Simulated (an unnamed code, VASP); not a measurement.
One calculation of HfBe2Si2, two programs

```xyz
5
Lattice="4.5571 0.0000 0.0000 -2.2786 3.9466 0.0000 0.0000 0.0000 4.1619" Properties=species:S:1:pos:R:3 pbc="T T T"
Hf    0.0000    0.0000    2.0810
Be    0.0000    2.6311    2.0810
Be    2.2786    1.3155    2.0810
Si    0.0000    2.6311    0.0000
Si    2.2786    1.3155    0.0000
```

Alike in both runs: functional PBE; k mesh 12 × 12 × 10; occupations gaussian, width 0.1 eV; no spin polarisation.

The unnamed code relaxed the structure, and its values are those at the end. VASP's run is a single point on that final structure, the one shown.

|  | VASP | unnamed code |
| --- | --- | --- |
| version | VASP 6.6.1 | unnamed code |
| potentials or method | VASP PAW PBE potentials, release 64 (Hf_pv, Be, Si) | scalar-relativistic, plane waves, PAW |
| plane-wave cutoff (eV) | 520 | 420 |
| valence electrons in the cell | 22 | 38 |

|  | VASP | unnamed code | unnamed code less VASP |
| --- | --- | --- | --- |
| gap on the k mesh at the Fermi level (eV) | none | none | - |
| pressure (GPa) | -0.2 | 0.0 | +0.16 |

A gap of «none» marks a metal or a gap that the smearing closes. VASP's potentials hold 22 valence electrons a cell and the unnamed code's 38, so a difference there can come from the potentials and not from the codes.

Neither program's run includes spin-orbit coupling.

Time and hardware:

|  | unnamed code | VASP |
| --- | --- | --- |
| wall time | 93 s | not given |
| run on | 1 thread | 1 core |
| processor | Arm Neoverse V1 | Intel Xeon 8259CL |
| launch command | `dft run input.yaml --threads 1 --pin off --max-ram 2560MiB --backend cpu --events-out ev --progress --plain --runs-dir out` | `mpirun -np 1 vasp_std > vasp.out` |

Each time is that of a single run on a host shared with other jobs, which can slow it. The unnamed code's time covers its whole relaxation, of 7 steps. The unnamed code was a development build.
